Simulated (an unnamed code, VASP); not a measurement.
## One calculation of MnAl5, two programs

```
Mn Al
1.0
     6.56489    0.00000    0.00000
     0.00000    6.56489    0.00000
     0.00000    0.00000    2.74246
Mn Al
1 5
Direct
  0.50000 0.50000 0.50000
  0.80833 0.50000 0.00000
  0.19167 0.50000 0.00000
  0.50000 0.19167 0.00000
  0.50000 0.80833 0.00000
  0.00000 0.00000 0.50000
```

Alike in both runs: task single point; functional PBE; k mesh 6 × 6 × 14; occupations gaussian, width 0.1 eV; collinear spin.

|  | VASP | unnamed code |
| --- | --- | --- |
| version | VASP 6.6.1 | unnamed code |
| potentials or method | VASP PAW PBE potentials, release 64 (Mn_pv, Al) | scalar-relativistic, plane waves, PAW |
| plane-wave cutoff (eV) | 520 | 420 |
| valence electrons in the cell | 28 | 30 |

VASP gave:

```
gap on the k mesh at the Fermi level (eV)                     : none
pressure (GPa)                                                : -0.1
net moment per atom (μB)                                      : 0.21
size of the moment on the site where the two differ most (μB) : 1.39
```

**Question.** Estimate the unnamed code's values.

**Answer.** gap on the k mesh at the Fermi level (eV): none; pressure (GPa): 0.0; net moment per atom (μB): 0.21; size of the moment on the site where the two differ most (μB): 1.34.

Site moments also hang on the region over which each program counts them. A gap of «none» marks a metal or a gap that the smearing closes. VASP's potentials hold 28 valence electrons a cell and the unnamed code's 30, so a difference there can come from the potentials and not from the codes. The unnamed code's warnings: stability check not made.

Time and hardware:

- unnamed code: 153 s of wall time on 1 thread of an Intel Xeon at 2.7 GHz, started by `dft run input.yaml --threads 1 --pin off --max-ram 2560MiB --backend cpu --events-out ev --progress --plain --runs-dir out`.

Each time is that of a single run on a host shared with other jobs, which can slow it. A run may also have computed things that aren't shown. The unnamed code was a development build. These times show the scale of the cost.
